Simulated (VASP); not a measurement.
Input of a VASP 6.6.1 run:

Contents of INCAR:

```
SYSTEM = ZrS2
PREC = Accurate ; ENCUT = 500
EDIFF = 1E-6 ; ISMEAR = 0
SIGMA = 0.01 ; LREAL = .False.
LASPH = .True. ; NELM = 120
ALGO = Normal ; ISIF = 2
LWAVE = .False. ; LCHARG = .True.
GGA = PE ; LELF = .True.
LVHAR = .True. ; NBANDS = 19
GGA_COMPAT = .False.
```

KPOINTS

```
Automatic mesh
0
Gamma
  6 6 6
  0 0 0
```

Contents of POSCAR:

```
ZrS2
1.0
    1.7823799373      1.0290575366      6.1727897384
   -1.7823799373      1.0290575366      6.1727897384
    0.0000000000     -2.0581150732      6.1727897384
Zr S
1 2
Direct
   -0.0001166497     -0.0001166497     -0.0001166497
    0.4178923889      0.4178923889      0.4178923889
    0.2488909275      0.2488909275      0.2488909275
```

Potentials or basis: VASP PAW PBE potentials, release 64 (Zr_sv, S).

Command:

```sh
$ cat potpaw_PBE.64/Zr_sv/POTCAR potpaw_PBE.64/S/POTCAR > POTCAR
$ mpirun -np 1 vasp_std > vasp.out
```

(1) Predict the pressure.

(2) Predict the band gap on the k mesh.

(3) Estimate the largest force.

## Answers

(1) 1.3 GPa.

(2) 0.22 eV, indirect (least direct gap 1.00 eV).

(3) 0.047 eV/Å.

The PBE single point behind this (3 atoms in its input) took 2.6 min of wall time on one MPI rank of Intel Xeon 8259CL. The host was shared, so the time is rough.
